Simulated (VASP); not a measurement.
## CdSi4P2: single point with PBE

Crystal: CdSi4P2.

```xyz
7
Lattice="2.6814 4.6443 0.0000 -2.6814 4.6443 0.0000 -2.6814 1.5481 8.4909" Properties=species:S:1:pos:R:3 pbc="T T T"
Cd    0.0000    0.0000    0.0000
Si    0.0000    3.0962    1.4969
Si   -2.6814    7.7406    6.9940
Si   -2.6814    4.6443    5.2983
Si    0.0000    6.1925    3.1926
P    -2.6814    4.6443    2.2518
P     0.0000    6.1925    6.2391
```

```yaml
Program: VASP 6.6.1
Task: single point
Functional: PBE
Potentials_or_basis: VASP PAW PBE potentials, release 64 (Cd, Si, P)
Cutoff: 500 eV
k_mesh: 6 × 6 × 6
Occupations: gaussian, width 0.0151 eV
Spin: no spin polarisation
```

* Largest force: 3.492 eV/Å

Forces in eV/Å, atoms in the order of the input:
```
Cd   0.000  0.000  0.000
Si   0.000  0.000  0.458
Si   0.000  0.000 -0.458
Si   0.000  0.000  0.205
Si   0.000  0.000 -0.205
P    0.000  0.000  3.492
P    0.000  0.000 -3.492
```

Levels at points of the mesh, in eV from the Fermi level:
| k point | band 16 | band 17 | band 18 | band 19 | band 20 | band 21 | band 22 | band 23 |
| --- | --- | --- | --- | --- | --- | --- | --- | --- |
| (0.00, 0.00, 0.00) | -2.32 | -2.32 | -1.03 | -1.03 | -0.69 | -0.58 | -0.58 | 0.67 |
| (0.50, 0.00, 0.00) | -1.69 | -1.06 | -0.89 | -0.01 | 0.77 | 0.78 | 1.02 | 1.10 |
| (0.00, 0.50, 0.00) | -1.51 | -1.33 | -0.86 | -0.49 | -0.20 | 1.03 | 1.31 | 1.50 |
| (0.00, 0.00, 0.50) | -1.92 | -1.92 | -0.99 | -0.99 | -0.80 | -0.80 | 0.11 | 0.31 |

Run time: 3.9 min on 1 thread of Intel(R) Xeon(R) Processor (Emerald Rapids) (shared host), peak memory 0.44 GiB.

Caveat: the cell carries a net charge on a neutralising background, which shifts energy and pressure; the cell is charged against a uniform background, so pressure and absolute levels hang on convention; an odd number of electrons without spin polarisation forces a metal; a magnetic or distorted state may lie lower.
